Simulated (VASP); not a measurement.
Wanted: the native input for a VASP 6.6.1 run.

```
Task                   : single point
Functional             : PBEsol
Dispersion             : D4
Potentials or basis    : VASP PAW PBE potentials, release 64 (Cd, S)
Cutoff                 : 400 eV
k mesh                 : 6 × 6 × 6
Occupations            : fermi-dirac, width 0.05 eV
Spin                   : no spin polarisation
Dipole correction      : no
Further INCAR settings : ALGO = Normal; EDIFF = 1e-06; NBANDS = 16
```

The structure of CdS lies in POSCAR:

```
CdS
1.0
    0.0000000000      2.5558853213      2.5558853213
    2.5558853213      0.0000000000      2.5558853213
    2.5558853213      2.5558853213      0.0000000000
Cd S
1 1
Direct
    0.0008889288     -0.0067006136      0.0013224380
    0.5074617352      0.5159038197      0.4792061638
```

This cell differs from its parent crystal: volume scaled by 0.8.

These files were run (other wordings do the same):

INCAR

```
SYSTEM = CdS
  PREC = Accurate
  ENCUT = 400
  EDIFF = 1E-6
  ISMEAR = -1
  SIGMA = 0.05
  LREAL = .FALSE.
  LASPH = .TRUE.
  NELM = 120
  ALGO = Normal
  ISIF = 2
  LWAVE = .FALSE.
  LCHARG = .FALSE.
  GGA = PS
  IVDW = 13
  NBANDS = 16
  GGA_COMPAT = .FALSE.
```

KPOINTS

```
Automatic mesh
0
G
  6 6 6
  0 0 0
```

Potentials or basis: VASP PAW PBE potentials, release 64 (Cd, S).

The run is started by

```sh
$ cat potpaw_PBE.64/Cd/POTCAR potpaw_PBE.64/S/POTCAR > POTCAR
$ mpirun -np 1 vasp_std > vasp.out
```

It gave:

```json
{"Pressure": "18.6 GPa", "Largest force": "0.471 eV/Å", "Dispersion energy per atom": "-0.267 eV"}
```

Caveat: the PAW data sets were made with another functional, which shifts forces and pressure a little; pairwise dispersion overbinds metals, which lowers pressure and volume.

Wall time 25 s on 1 thread of Intel Xeon 6975P-C, on a shared host, peak memory 0.17 GiB.
